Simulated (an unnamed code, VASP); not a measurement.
**One calculation of MgSe, two programs**

```
Mg Se
1.0
     4.17925    0.00000    0.00000
    -2.08963    3.61934    0.00000
     0.00000    0.00000    6.81672
Mg Se
2 2
Direct
  0.66667 0.33333 0.49831
  0.33333 0.66667 0.99831
  0.66667 0.33333 0.87669
  0.33333 0.66667 0.37669
```

Change from the starting cell: equal xx and yy strain of -1 %, crystal datasets.

Alike in both runs: task electric field gradients; functional PBE; k mesh 7 × 7 × 4; occupations fermi-dirac, width 0.01 eV; no spin polarisation.

|  | VASP | unnamed code |
| --- | --- | --- |
| version | VASP 6.6.1 | unnamed code |
| potentials or method | VASP PAW PBE potentials, release 64 (Mg, Se), cutoff 520 eV | all-electron PAW with datasets made for the crystal, scalar-relativistic |

```tsv
	VASP	unnamed code	unnamed code less VASP
gap on the k mesh at the Fermi level (eV)	2.76	2.77	+0.002
pressure (GPa)	2.1	2.2	+0.05
traceless stress, the component that is largest in VASP (GPa)	-0.63	-0.63	-0.001
rms of the force components (eV/Å)	0.036	0.036	-0.0003
size of Vzz on the site where it differs most (V/Å²)	4.1	3.9	-0.18
```

Atom by atom the forces differ by 0.000 eV/Å (rms over components). The unnamed code ran all-electron here, and VASP with PAW potentials.

How long it took:

- unnamed code: 11 s of wall time on 1 thread of an Arm Neoverse V1, started by `dft run input.yaml --threads 1 --pin off --max-ram 6144MiB --backend cpu --events-out ev --progress --plain --runs-dir out`.

Each run was timed once on a shared host, so it is rough. A run may also have computed things that aren't shown. The unnamed code was a development build. These times show the scale of the cost.
